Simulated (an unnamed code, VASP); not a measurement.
**Mo in VASP and in the unnamed code**

```
Mo
1.0
    -1.58003    1.58003    1.58003
     1.58003   -1.58003    1.58003
     1.58003    1.58003   -1.58003
Mo
1
Direct
  0.00000 0.00000 0.00000
```

Alike in both runs: functional PBE; k mesh 16 × 16 × 16; occupations fermi-dirac, width 0.03 eV; no spin polarisation.

The unnamed code relaxed the structure, and its values are those at the end. VASP's run is a single point on that final structure, the one shown.

```csv
,VASP,unnamed code
version,VASP 6.6.1,unnamed code
potentials or method,"VASP PAW PBE potentials, release 64 (Mo_sv)","PAW with the unnamed code's earlier generated frozen-core files (soft_1), scalar-relativistic"
plane-wave cutoff (eV),500,420
valence electrons in the cell,14,14
```

The unnamed code gave:

```
pressure (GPa) : 0.0
```

Problem. What did VASP give for the same quantities?

Solution. Pressure (GPa): 0.5.

Run times:

|  | VASP | unnamed code |
| --- | --- | --- |
| wall time | not given | 5.6 s |
| run on | 1 core | 1 thread |
| processor | Intel Xeon 6975P-C (Granite Rapids) | Arm Neoverse V2 |
| launch command | `mpirun -np 1 vasp_std > vasp.out` | `dft run input.yaml --threads 1 --pin off --max-ram 2048MiB --backend cpu --events-out ev --progress --plain --runs-dir out` |

Each run was timed once on a shared host, so it is rough. The unnamed code's time covers its whole relaxation, of 5 steps. The unnamed code was a development build.
